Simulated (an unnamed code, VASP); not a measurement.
Two plane-wave programs on MoS2

Contents of INCAR:

```
ALGO     = Normal         # electronic algorithm
DIPOL    = 0.5 0.5 0.294
EDIFF    = 1E-6           # SCF threshold, eV
ENCUT    = 520            # plane-wave cutoff, eV
GGA      = PE             # functional
IDIPOL   = 3            
ISIF     = 2              # what is computed and relaxed
ISMEAR   = -1             # smearing method
LASPH    = T              # aspherical terms in the spheres
LCHARG   = F              # write CHGCAR
LDIPOL   = T            
LREAL    = F              # projectors in reciprocal space
LWAVE    = F              # write WAVECAR
NBANDS   = 20             # bands
NELM     = 60             # most SCF steps
PREC     = Accurate       # precision mode
SIGMA    = 0.02           # smearing width, eV
```

KPOINTS

```
k-points
0
Gamma
  12 12 1
```

File POSCAR:

```
MoS2
1.0
    3.2475559073      0.0000000000      0.0000000000
   -1.6237779536      2.8124659159      0.0000000000
    0.0000000000      0.0000000000     30.5725179208
Mo S
1 2
Direct
    0.3333333333      0.6666666667      0.2943820337
    0.6666666667      0.3333333333      0.3445156603
    0.6666666667      0.3333333333      0.2442484070
```

Input for the unnamed code:

```yaml
crystal:
  lattice:
    - [3.2475559073, 0.0, 0.0]
    - [-1.6237779536, 2.8124659159, 0.0]
    - [0.0, 0.0, 30.5725179208]
  atoms:
    - { symbol: Mo, position: [0.3333333333, 0.6666666667, 0.2943820337] }
    - { symbol: S, position: [0.6666666667, 0.3333333333, 0.3445156603] }
    - { symbol: S, position: [0.6666666667, 0.3333333333, 0.244248407] }
  periodic: [true, true, false]
kpoints:
  mp_grid: { grid: [12, 12, 1] }
  band_path:
    path: [[0.0, 0.0, 0.0], [0.5, 0.0, 0.0], [0.3333333333, 0.3333333333, 0.0]]
    npoints: 1
hamiltonian:
  xc: pbe
scf:
  occupations: { method: fermi_dirac, width: 0.02 }
  n_extra_bands: 4
output:
  forces: true
  stress: true
  eigenvalues: true
  write_density: true
  write_potential: true
  elf: true
  volumetric_format: npy
```

Change from the starting cell: hydrostatic strain +2.0%.

Alike in both runs: task single point; functional PBE; k mesh 12 × 12 × 1; occupations fermi-dirac, width 0.02 eV; no spin polarisation.

|  | VASP | unnamed code |
| --- | --- | --- |
| version | VASP 6.6.1 | unnamed code |
| potentials or method | VASP PAW PBE potentials, release 64 (Mo_sv, S) | plane waves, PAW |
| plane-wave cutoff (eV) | 520 | 420 |
| valence electrons in the cell | 26 | 26 |

VASP gave:

* gap on the k mesh at the Fermi level (eV): 1.16
* rms of the force components (eV/Å): 0.081

Task: What did the unnamed code give for the same quantities?

Result: gap on the k mesh at the Fermi level (eV): 1.14; rms of the force components (eV/Å): 0.086.

Atom by atom the forces differ by 0.005 eV/Å (rms over components). With one functional, cell and mesh, what is left measures potentials, basis and numerics. The unnamed code's warnings: xc potential rough in thin density.

Cost of the runs:

|  | unnamed code | VASP |
| --- | --- | --- |
| wall time | 3.9 s | not given |
| run on | 4 threads | 1 core |
| processor | Arm Neoverse V2 | Intel Xeon Platinum 8488C (Sapphire Rapids) |
| launch command | `dft run input.yaml --threads 4 --pin off --max-ram 5529MiB --backend cpu --events-out ev --progress --plain --runs-dir out` | `mpirun -np 1 vasp_std > vasp.out` |

Each run was timed once on a host shared with other jobs, which can slow it. A time includes anything else that the run computed. The unnamed code was a development build. These times show the scale of the cost.
